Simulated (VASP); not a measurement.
A run of VASP 6.6.1 is set up as follows.

Contents of INCAR:

```
SYSTEM = Ca
  ALGO = Normal
  EDIFF = 1E-7
  ENCUT = 520
  GGA = PE
  ISIF = 2
  ISMEAR = -1
  LASPH = .True.
  LCHARG = .False.
  LREAL = .False.
  LWAVE = .False.
  NBANDS = 11
  NELM = 100
  PREC = Accurate
  SIGMA = 0.06122561905347299
```

The input KPOINTS:

```
k-points
0
Gamma
  18 18 18
  0 0 0
```

POSCAR

```
Ca
1.0
   -2.1628335583      2.1628335583      2.1628335583
    2.1628335583     -2.1628335583      2.1628335583
    2.1628335583      2.1628335583     -2.1628335583
Ca
1
Direct
    0.0000000000      0.0000000000      0.0000000000
```

Potentials or basis: VASP PAW PBE potentials, release 64 (Ca_sv).

Run with:

```console
$ cat potpaw_PBE.64/Ca_sv/POTCAR > POTCAR
$ mpirun -np 1 vasp_std > vasp.out
```

(1) Predict the pressure.

(2) Predict the band gap on the k mesh.

Answers

(1) 0.7 GPa.

(2) zero (bands 5 and 6 overlap by 0.29 eV).

The PBE single point behind this needed 28 s of wall time on one MPI rank of Intel Xeon 6975P-C (Granite Rapids). The host was shared, so the time is rough.
